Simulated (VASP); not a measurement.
A run of VASP 6.6.1:

Contents of INCAR:

```
SYSTEM = SiB4
PREC = Accurate
ENCUT = 500
EDIFF = 1E-7
ISMEAR = 0
SIGMA = 0.1
LREAL = .False.
LASPH = .True.
NELM = 120
ALGO = Normal
ISIF = 3
LWAVE = .False.
LCHARG = .False.
GGA = PE
IBRION = 2
NSW = 90
EDIFFG = -0.04
GGA_COMPAT = .False.
NELMIN = 4
```

Contents of KPOINTS:

```
regular mesh
0
Gamma
  6 6 4
  0 0 0
```

Contents of POSCAR:

```
SiB4
1.0
    3.0689333700      0.0000000000      0.0000000000
   -1.5344666900      2.6577742700      0.0000000000
    0.0000000000      0.0000000000      5.8014895200
Si B
1 4
Direct
    0.0000000000      0.0000000000      0.0000000000
    0.0000000000      0.0000000000      0.3511142300
    0.0000000000      0.0000000000      0.6488857700
    0.3333333300      0.6666666700      0.5000000000
    0.6666666700      0.3333333300      0.5000000000
```

Potentials or basis: VASP PAW PBE potentials, release 64 (Si, B).

Command:

```console
$ cat potpaw_PBE.64/Si/POTCAR potpaw_PBE.64/B/POTCAR > POTCAR
$ mpirun -np 1 vasp_std > vasp.out
```

Hardware: 1 thread of Intel Xeon 8481C, on a shared host.

How long does it take, and how much memory?

Run time: 65 s on 1 thread of Intel Xeon 8481C, with other jobs on the host, peak memory 0.16 GiB. Counts: scf iterations 59, k points 21, ion steps 7.
